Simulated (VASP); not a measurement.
# Mg2Sn (Fm-3m) in VASP: notebook, part 2 of 2

VASP 6.6.1. Earlier steps stand in the parts before.

### 4 Vibrations by perturbation theory, LDA

This run uses another cell than the first one, of 24.67 Å³/atom.

File INCAR:

```
SYSTEM = Mg2Sn
ALGO = Normal
EDIFF = 1E-8
ENCUT = 600
GGA = CA
GGA_COMPAT = .False.
IBRION = 8
ISIF = 2
ISMEAR = -1
LASPH = .True.
LCHARG = .False.
LREAL = .False.
LWAVE = .False.
NBANDS = 16
NELM = 120
NSW = 1
PREC = Accurate
SIGMA = 0.1
```

File KPOINTS:

```
k-points
0
Gamma
  8 8 8
  0 0 0
```

File POSCAR:

```
Mg2Sn
1.0
    0.0000000000      3.3322559806      3.3322559806
    3.3322559806      0.0000000000      3.3322559806
    3.3322559806      3.3322559806      0.0000000000
Mg Sn
2 1
Direct
    0.2500000000      0.2500000000      0.2500000000
    0.7500000000      0.7500000000      0.7500000000
    0.0000000000      0.0000000000      0.0000000000
```

Potentials or basis: VASP PAW LDA potentials, release 64 (Mg, Sn_d).

Run with:

```bash
cat potpaw_LDA.64/Mg/POTCAR potpaw_LDA.64/Sn_d/POTCAR > POTCAR
mpirun -np 1 vasp_std > vasp.out
```

OUTCAR:

```text
SYSTEM = Mg2Sn
   EDIFF = 1E-8
   ENCUT = 600
   GGA = CA
   IBRION = 8
   ISIF = 2
   ISMEAR = -1
   LASPH = .True.
   LREAL = .False.
   NELM = 120
   NSW = 1
   PREC = Accurate

 ion  position               nearest neighbor table
   1  0.250  0.250  0.250-   3 2.89   3 2.89   3 2.89   3 2.89   2 3.33   2 3.33   2 3.33   2 3.33
                             2 3.33   2 3.33
   2  0.750  0.750  0.750-   3 2.89   3 2.89   3 2.89   3 2.89   1 3.33   1 3.33   1 3.33   1 3.33
                             1 3.33   1 3.33
   3  0.000  0.000  0.000-   1 2.89   2 2.89   2 2.89   2 2.89   2 2.89   1 2.89   1 2.89   1 2.89

  LATTYP: Found a face centered cubic cell.
 ALAT       =     6.6645119612

  Lattice vectors:

 A1 = (   0.0000000000,   3.3322559806,   3.3322559806)
 A2 = (   3.3322559806,   0.0000000000,   3.3322559806)
 A3 = (   3.3322559806,   3.3322559806,   0.0000000000)

Analysis of symmetry for initial positions (statically):
=====================================================================
 Subroutine PRICEL returns:
 Original cell was already a primitive cell.
[... 696 lines left out ...]
  z     0.00000     0.00000     0.00000     0.00000     0.00000     0.00000

 SECOND DERIVATIVES (NOT SYMMETRIZED)
 ------------------------------------
               1X          1Y          1Z          2X          2Y          2Z          3X          3Y          3Z
  1X    -3.354874    0.000000    0.000000    0.912709    0.000000    0.000000    2.442166    0.000000    0.000000
  1Y     0.000000   -3.354874    0.000000    0.000000    0.912709    0.000000    0.000000    2.442166    0.000000
  1Z     0.000000    0.000000   -3.354874    0.000000    0.000000    0.912709    0.000000    0.000000    2.442166
  2X     0.912709    0.000000    0.000000   -3.354874    0.000000    0.000000    2.442166    0.000000    0.000000
  2Y     0.000000    0.912709    0.000000    0.000000   -3.354874    0.000000    0.000000    2.442166    0.000000
  2Z     0.000000    0.000000    0.912709    0.000000    0.000000   -3.354874    0.000000    0.000000    2.442166
  3X     2.443973    0.000000    0.000000    2.443973    0.000000    0.000000   -4.887946    0.000000    0.000000
  3Y     0.000000    2.443973    0.000000    0.000000    2.443973    0.000000    0.000000   -4.887946    0.000000
  3Z     0.000000    0.000000    2.443973    0.000000    0.000000    2.443973    0.000000    0.000000   -4.887946

 Eigenvectors and eigenvalues of the dynamical matrix
 ----------------------------------------------------

   1 f  =    6.550794 THz    41.159850 2PiTHz  218.510955 cm-1    27.091893 meV
             X         Y         Z           dx          dy          dz
      1.666128  1.666128  1.666128     0.292142    0.643935   -0.000000
      4.998384  4.998384  4.998384    -0.292142   -0.643935    0.000000
      0.000000  0.000000  0.000000    -0.000000    0.000000    0.000000
[... 43 lines left out ...]
   9 f/i=    0.000988 THz     0.006210 2PiTHz    0.032966 cm-1     0.004087 meV
             X         Y         Z           dx          dy          dz
      1.666128  1.666128  1.666128     0.000000   -0.233573    0.301298
      4.998384  4.998384  4.998384     0.000000   -0.233573    0.301298
      0.000000  0.000000  0.000000     0.000000   -0.516009    0.665628

--------------------------------------------------------------------------------------------------------

 ELASTIC MODULI CONTR FROM IONIC RELAXATION (kBar)
 Direction    XX          YY          ZZ          XY          YZ          ZX
 --------------------------------------------------------------------------------
 XX          -0.0000     -0.0000     -0.0000      0.0000     -0.0000      0.0000
 YY          -0.0000     -0.0000     -0.0000      0.0000      0.0000      0.0000
 ZZ          -0.0000     -0.0000     -0.0000      0.0000      0.0000      0.0000
 XY           0.0000      0.0000      0.0000    -65.9160      0.0000     -0.0000
 YZ          -0.0000      0.0000      0.0000      0.0000    -65.9160      0.0000
 ZX           0.0000      0.0000      0.0000     -0.0000      0.0000    -65.9160
 --------------------------------------------------------------------------------
```

OSZICAR:

```text
N       E                     dE             d eps       ncg     rms          rms(c)
DAV:   1     0.100806008039E+03    0.10081E+03   -0.88910E+03   944   0.132E+03
DAV:   2    -0.960273129405E+00   -0.10177E+03   -0.98562E+02  1008   0.333E+02
[... 43 lines left out ...]
RMM:  11    -0.226834016015E+00    0.66009E-06    0.10998E-08  3826   0.166E-04    0.934E-06
RMM:  12    -0.226834232958E+00   -0.21694E-06   -0.28918E-08  3788   0.902E-05    0.395E-06
RMM:  13    -0.226834155830E+00    0.77128E-07    0.11213E-08  3823   0.540E-05    0.135E-06
RMM:  14    -0.226834139362E+00    0.16468E-07   -0.17736E-09  4095   0.396E-05    0.108E-06
RMM:  15    -0.226834122177E+00    0.17185E-07    0.33400E-10  3494   0.333E-05    0.153E-07
RMM:  16    -0.226834126161E+00   -0.39838E-08   -0.23831E-09  2515   0.308E-05    0.132E-07
 Linear response finished
```

Run time: 2.8 min. Hardware: 1 thread of Intel Xeon 6975P-C (Granite Rapids), shared host; peak memory 0.47 GiB.

Results:

```
Highest phonon frequency at Γ : 219 cm⁻¹
```

Phonon frequencies in cm⁻¹ (negative: imaginary):
```tsv
q point	frequencies
(0.000, 0.000, 0.000)	0 0 0 196 196 196 219 219 219
```

Caveat: spin-orbit coupling is left out, which moves the levels of the heavy elements.

### 5 Vibrations by perturbation theory, LDA (25.16 Å³/atom)

This run uses another cell than the first one, of 25.16 Å³/atom.

File INCAR:

```
SYSTEM = Mg2Sn
PREC = Accurate
ENCUT = 600
EDIFF = 1E-8
ISMEAR = -1
SIGMA = 0.1
LREAL = .FALSE.
LASPH = .TRUE.
NELM = 120
ALGO = Normal
ISIF = 2
LWAVE = .FALSE.
LCHARG = .FALSE.
NBANDS = 16
IBRION = 8
NSW = 1
GGA_COMPAT = .FALSE.
```

File KPOINTS:

```
Automatic mesh
0
G
  8 8 8
  0 0 0
```

File POSCAR:

```
Mg2Sn
1.0
    0.0000000000      3.3543245441      3.3543245441
    3.3543245441      0.0000000000      3.3543245441
    3.3543245441      3.3543245441      0.0000000000
Mg Sn
2 1
Direct
    0.2500000000      0.2500000000      0.2500000000
    0.7500000000      0.7500000000      0.7500000000
    0.0000000000      0.0000000000      0.0000000000
```

Potentials or basis: VASP PAW LDA potentials, release 64 (Mg, Sn_d).

Run with:

```bash
cat potpaw_LDA.64/Mg/POTCAR potpaw_LDA.64/Sn_d/POTCAR > POTCAR
mpirun -np 1 vasp_std > vasp.out
```

OUTCAR:

```text
SYSTEM = Mg2Sn
   PREC = Accurate
   ENCUT = 600
   EDIFF = 1E-8
   ISMEAR = -1
   LREAL = .FALSE.
   LASPH = .TRUE.
   NELM = 120
   ISIF = 2
   IBRION = 8
   NSW = 1

 ion  position               nearest neighbor table
   1  0.250  0.250  0.250-   3 2.90   3 2.90   3 2.90   3 2.90   2 3.35   2 3.35   2 3.35   2 3.35
                             2 3.35   2 3.35
   2  0.750  0.750  0.750-   3 2.90   3 2.90   3 2.90   3 2.90   1 3.35   1 3.35   1 3.35   1 3.35
                             1 3.35   1 3.35
   3  0.000  0.000  0.000-   2 2.90   2 2.90   2 2.90   1 2.90   2 2.90   1 2.90   1 2.90   1 2.90

  LATTYP: Found a face centered cubic cell.
[... 720 lines left out ...]
  3Y     0.000000    2.265752    0.000000    0.000000    2.265752    0.000000    0.000000   -4.531503    0.000000
  3Z     0.000000    0.000000    2.265752    0.000000    0.000000    2.265752    0.000000    0.000000   -4.531503

 Eigenvectors and eigenvalues of the dynamical matrix
 ----------------------------------------------------

   1 f  =    6.346632 THz    39.877064 2PiTHz  211.700850 cm-1    26.247548 meV
             X         Y         Z           dx          dy          dz
      1.677162  1.677162  1.677162    -0.048662   -0.705430    0.000000
      5.031487  5.031487  5.031487     0.048662    0.705430   -0.000000
      0.000000  0.000000  0.000000    -0.000000   -0.000000    0.000000
[... 43 lines left out ...]
   9 f/i=    0.002203 THz     0.013840 2PiTHz    0.073476 cm-1     0.009110 meV
             X         Y         Z           dx          dy          dz
      1.677162  1.677162  1.677162    -0.178777   -0.336337   -0.000000
      5.031487  5.031487  5.031487    -0.178777   -0.336337   -0.000000
      0.000000  0.000000  0.000000    -0.395439   -0.743948    0.000000

--------------------------------------------------------------------------------------------------------

 ELASTIC MODULI CONTR FROM IONIC RELAXATION (kBar)
 Direction    XX          YY          ZZ          XY          YZ          ZX
 --------------------------------------------------------------------------------
 XX          -0.0000     -0.0000     -0.0000      0.0000      0.0000     -0.0000
 YY          -0.0000     -0.0000     -0.0000      0.0000      0.0000     -0.0000
 ZZ          -0.0000     -0.0000     -0.0000      0.0000      0.0000     -0.0000
 XY           0.0000      0.0000      0.0000    -54.0677     -0.0000      0.0000
 YZ           0.0000      0.0000      0.0000     -0.0000    -54.0677      0.0000
 ZX          -0.0000     -0.0000     -0.0000      0.0000      0.0000    -54.0677
 --------------------------------------------------------------------------------
```

stdout:

```text
POSCAR found type information on POSCAR MgSn
 POSCAR found :  2 types and       3 ions
 scaLAPACK will be used
 LDA part: xc-table for (Slater(with rela. corr.)+CA(PZ))
 , standard interpolation
 POSCAR, INCAR and KPOINTS ok, starting setup
 FFT: planning ... GRIDC
 FFT: planning ... GRID_SOFT
 FFT: planning ... GRID
 WAVECAR not read
 entering main loop
 Linear response reoptimize wavefunctions to high precision
 Linear response DOF=           2
 Linear response progress:
 first order change of Fermi-energy  -0.28326E-05
 force on displaced ion       1 direction 1 :  -3.138   0.000   0.000
 Linear response progress:
 first order change of Fermi-energy   0.39876E-03
 force on displaced ion       3 direction 1 :  -4.532   0.000   0.000
 Linear response finished
```

It took 2.6 min on 1 thread of Intel Xeon 6975P-C (Granite Rapids), shared host; peak memory 0.48 GiB.

What came out:

```
Highest phonon frequency at Γ : 212 cm⁻¹
```

Phonon frequencies in cm⁻¹ (negative: imaginary):
```tsv
q point	frequencies
(0.000, 0.000, 0.000)	0 0 0 189 189 189 212 212 212
```

Caveat: the cell stands under pressure or tension, which shifts response properties; spin-orbit coupling is left out, which moves the levels of the heavy elements.
